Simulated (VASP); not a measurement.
Input of a VASP 6.6.1 run:

INCAR

```
ALGO     = Normal         # electronic algorithm
DIPOL    = 0.5 0.5 0.500
EDIFF    = 1E-6           # SCF threshold, eV
ENCUT    = 400            # plane-wave cutoff, eV
GGA      = PE             # functional
GGA_COMPAT= False        
IDIPOL   = 3            
ISIF     = 2              # what is computed and relaxed
ISMEAR   = 0              # smearing method
IVDW     = 12             # dispersion correction
LASPH    = True           # aspherical terms in the spheres
LCHARG   = False          # write CHGCAR
LDIPOL   = True         
LREAL    = False          # projectors in reciprocal space
LWAVE    = False          # write WAVECAR
NBANDS   = 20             # bands
NELM     = 120            # most SCF steps
NELMDL   = -8           
PREC     = Accurate       # precision mode
SIGMA    = 0.1            # smearing width, eV
```

The input KPOINTS:

```
k-points
0
Gamma
  12 12 1
```

Contents of POSCAR:

```
SnSe2
1.0
    3.6779759099      0.0000000000      0.0000000000
   -1.8389879549      3.2502250739      0.0000000000
    0.0000000000      0.0000000000     32.0000000000
Sn Se
1 2
Direct
    0.0011316770      0.0022633540      0.5000000000
    0.3327674949      0.6655349897      0.5540421754
    0.3327674949      0.6655349897      0.4459578246
```

Potentials or basis: VASP PAW PBE potentials, release 64 (Sn_d, Se).

Command:

```bash
$ cat potpaw_PBE.64/Sn_d/POTCAR potpaw_PBE.64/Se/POTCAR > POTCAR
$ mpirun -np 1 vasp_std > vasp.out
```

**Question.** What does it give for the largest force?

**Answer.** 0.017 eV/Å.

**Question.** Predict the dispersion energy per atom.

**Answer.** -0.259 eV.

**Question.** What does it give for the band gap on the k mesh?

**Answer.** Zero (bands 13 and 14 overlap by 0.15 eV).

Forces on the atoms (eV/Å):
```
Sn   0.000 -0.003  0.000
Se   0.000  0.002  0.017
Se   0.000  0.002 -0.017
```

Caveat: the cell differs from its parent crystal (strain along x -0.020, then relaxed in part); spin-orbit coupling is left out, which moves the levels of the heavy elements.

Cost: the PBE+D3(BJ) single point behind this (3 atoms in its input) took 4 min of wall time on one MPI rank of AMD EPYC 9R45 (Zen 5). The host was shared, so the time is rough.
